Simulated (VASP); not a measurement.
Write the native input for VASP 6.6.1 that does the following.

```yaml
Task: single point
Functional: PBE
Potentials_or_basis: VASP PAW PBE potentials, release 64 (In_d, Pd)
Cutoff: 500 eV
k_mesh: 7 × 7 × 7
Occupations: fermi-dirac, width 0.05 eV
Spin: no spin polarisation
Dipole_correction: no
Further_INCAR_settings: ALGO = Normal; EDIFF = 1e-06; NBANDS = 18
```

The structure of InPd lies in POSCAR:

```
InPd
1.0
    3.2718847800      0.0000000000      0.0000000000
    0.0000000000      3.2718847800      0.0000000000
    0.0000000000      0.0000000000      3.2718847800
In Pd
1 1
Direct
    0.0000000000      0.0000000000      0.0000000000
    0.5000000000      0.5000000000      0.5000000000
```

The input as run:

INCAR

```
SYSTEM = InPd
PREC = Accurate ; ENCUT = 500
EDIFF = 1E-6 ; ISMEAR = -1
SIGMA = 0.05 ; LREAL = .FALSE.
LASPH = .TRUE. ; NELM = 120
ALGO = Normal ; ISIF = 2
LWAVE = .FALSE. ; LCHARG = .FALSE.
GGA = PE ; NBANDS = 18
GGA_COMPAT = .FALSE.
```

KPOINTS

```
Automatic mesh
0
G
  7 7 7
  0 0 0
```

Potentials or basis: VASP PAW PBE potentials, release 64 (In_d, Pd).

The run is started by

```bash
$ cat potpaw_PBE.64/In_d/POTCAR potpaw_PBE.64/Pd/POTCAR > POTCAR
$ mpirun -np 1 vasp_std > vasp.out
```

It gave:

```yaml
Pressure: 4.0 GPa
Band_gap_on_the_k_mesh: zero (an odd number of electrons rules out a gap without spin polarisation)
```

Caveat: the cell stands under pressure; spin-orbit coupling is left out, which moves the levels of the heavy elements.

Wall time 14 s on 1 thread of Intel Xeon 8259CL, on a shared host, peak memory 0.14 GiB.
